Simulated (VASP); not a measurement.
Wanted: the native input for a VASP 6.6.1 run.

- Task: single point
- Functional: r2SCAN
- Potentials or basis: VASP PAW PBE potentials, release 64 (Mg, O)
- Cutoff: 660 eV
- k mesh: 8 × 8 × 2
- Occupations: gaussian, width 0.05 eV
- Spin: no spin polarisation
- Dipole correction: no
- Further INCAR settings: ALGO = Normal; EDIFF = 1e-06; NBANDS = 31

The system is MgO2.

```
Mg O
1.0
    -1.60476   -2.77953    0.00000
     1.60476   -2.77953    0.00000
     0.00000   -0.92669   10.48194
Mg O
3 6
Direct
  0.86109 0.86109 0.83330
  0.30556 0.30556 0.16663
  0.58332 0.58332 0.49997
  0.95631 0.95631 0.26209
  0.23408 0.23408 0.59542
  0.51184 0.51184 0.92875
  0.93257 0.93257 0.40451
  0.21033 0.21033 0.73785
  0.65480 0.65480 0.07118
```

This cell differs from its parent crystal: the part above a cut slid along it.

These files were run (other wordings do the same):

POSCAR

```
MgO2
1.0
   -1.6047610160     -2.7795276138      0.0000000000
    1.6047610160     -2.7795276138      0.0000000000
    0.0000000000     -0.9266945064     10.4819366247
Mg O
3 6
Direct
   -0.1389111100     -0.1389111100      0.8333000000
    0.3055555567      0.3055555567      0.1666333333
    0.5833222233      0.5833222233      0.4999666667
    0.9563102638      0.9563102638      0.2620860000
    0.2340769305      0.2340769305      0.5954193333
    0.5118435971      0.5118435971      0.9287526667
    0.9325675162      0.9325675162      0.4045140000
    0.2103341829      0.2103341829      0.7378473333
    0.6548008495      0.6548008495      0.0711806667
```

INCAR.step1

```
SYSTEM = MgO2
  PREC = Accurate
  ENCUT = 660
  ISMEAR = 0
  SIGMA = 0.05
  LREAL = .FALSE.
  LASPH = .TRUE.
  NELM = 120
  NBANDS = 31
  GGA = PE
  ALGO = Normal
  EDIFF = 1E-5
  LWAVE = .TRUE.
  LCHARG = .FALSE.
  GGA_COMPAT = .FALSE.
```

INCAR.step2

```
SYSTEM = MgO2
  PREC = Accurate
  ENCUT = 660
  EDIFF = 1E-6
  ISMEAR = 0
  SIGMA = 0.05
  LREAL = .FALSE.
  LASPH = .TRUE.
  NELM = 120
  ALGO = Normal
  ISIF = 2
  LWAVE = .FALSE.
  LCHARG = .TRUE.
  METAGGA = R2SCAN
  LMIXTAU = .TRUE.
  LELF = .TRUE.
  LVHAR = .TRUE.
  NBANDS = 31
  ISTART = 1
  GGA_COMPAT = .FALSE.
```

KPOINTS

```
regular mesh
0
G
  8 8 2
  0 0 0
```

Potentials or basis: VASP PAW PBE potentials, release 64 (Mg, O).

The run is started by

```bash
$ cat potpaw_PBE.64/Mg/POTCAR potpaw_PBE.64/O/POTCAR > POTCAR
$ cp INCAR.step1 INCAR
$ mpirun -np 1 vasp_std > vasp.out
$ cp INCAR.step2 INCAR
$ mpirun -np 1 vasp_std > vasp.out
```

It gave:

* Pressure: -8.4 GPa
* Largest force: 2.633 eV/Å
* Band gap on the k mesh: 1.60 eV

Caveat: the cell differs from its parent crystal (the part above a cut slid along it); the stress differs along the axes, from -14 to -2 GPa; the PAW data sets were made with another functional, which shifts forces and pressure a little.

Wall time 14 min on 1 thread of Oxide Virtual Turin-like Processor, with other jobs on the host, peak memory 0.33 GiB.
